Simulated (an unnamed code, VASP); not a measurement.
RbCl: VASP beside the unnamed code

The input INCAR:

```
SYSTEM = RbCl
  ALGO = Normal
  EDIFF = 1E-6
  ENCUT = 500
  GGA_COMPAT = .FALSE.
  ISIF = 2
  ISMEAR = -1
  LASPH = .TRUE.
  LCHARG = .TRUE.
  LELF = .TRUE.
  LREAL = .FALSE.
  LVHAR = .TRUE.
  LWAVE = .FALSE.
  NBANDS = 15
  NELM = 120
  PREC = Accurate
  SIGMA = 0.05
```

File KPOINTS:

```
k-points
0
G
  7 7 7
  0 0 0
```

Contents of POSCAR:

```
RbCl
1.0
    0.0000000000      3.2071649199      3.2071649199
    3.2071649199      0.0000000000      3.2071649199
    3.2071649199      3.2071649199      0.0000000000
Rb Cl
1 1
Direct
    0.0000000000      0.0000000000      0.0000000000
    0.5000000000      0.5000000000      0.5000000000
```

The input input.yaml:

```yaml
crystal:
  lattice:
    - [0.0, 3.2071649199, 3.2071649199]
    - [3.2071649199, 0.0, 3.2071649199]
    - [3.2071649199, 3.2071649199, 0.0]
  atoms:
    - { symbol: Rb, position: [0.0, 0.0, 0.0] }
    - { symbol: Cl, position: [0.5, 0.5, 0.5] }
kpoints:
  mp_grid: { grid: [7, 7, 7] }
scf:
  occupations: { method: fermi_dirac, width: 0.05 }
hamiltonian:
  xc: lda
  pseudopotentials: { kind: all_electron, lapw: { basis_error: 0.001 } }
output:
  forces: true
  stress: true
  eigenvalues: true
```

Change from the starting cell: volume scaled by 0.94.

Alike in both runs: task single point; functional LDA; k mesh 7 × 7 × 7; occupations fermi-dirac, width 0.05 eV; no spin polarisation.

|  | VASP | unnamed code |
| --- | --- | --- |
| version | VASP 6.6.1 | unnamed code |
| potentials or method | VASP PAW LDA potentials, release 64 (Rb_sv, Cl), cutoff 500 eV | all-electron LAPW, scalar-relativistic |

```csv
,VASP,unnamed code,unnamed code less VASP
gap on the k mesh at the Fermi level (eV),4.80,4.79,-0.005
least direct gap on the mesh (eV),4.80,4.79,-0.005
pressure (GPa),-0.3,-0.4,-0.03
```

LDA's correlation is that of Perdew and Zunger in VASP and of Perdew and Wang (1992) in the unnamed code. The unnamed code ran all-electron here, and VASP with PAW potentials.

Time and hardware:

- unnamed code: 4 s of wall time on 1 thread of an Arm Neoverse V1, started by `dft run input.yaml --threads 1 --pin off --max-ram 3072MiB --backend cpu --events-out ev --progress --plain --runs-dir out`.

Each run was timed once on a host shared with other jobs, which can slow it. A run may also have computed things that aren't shown. The unnamed code was a development build.
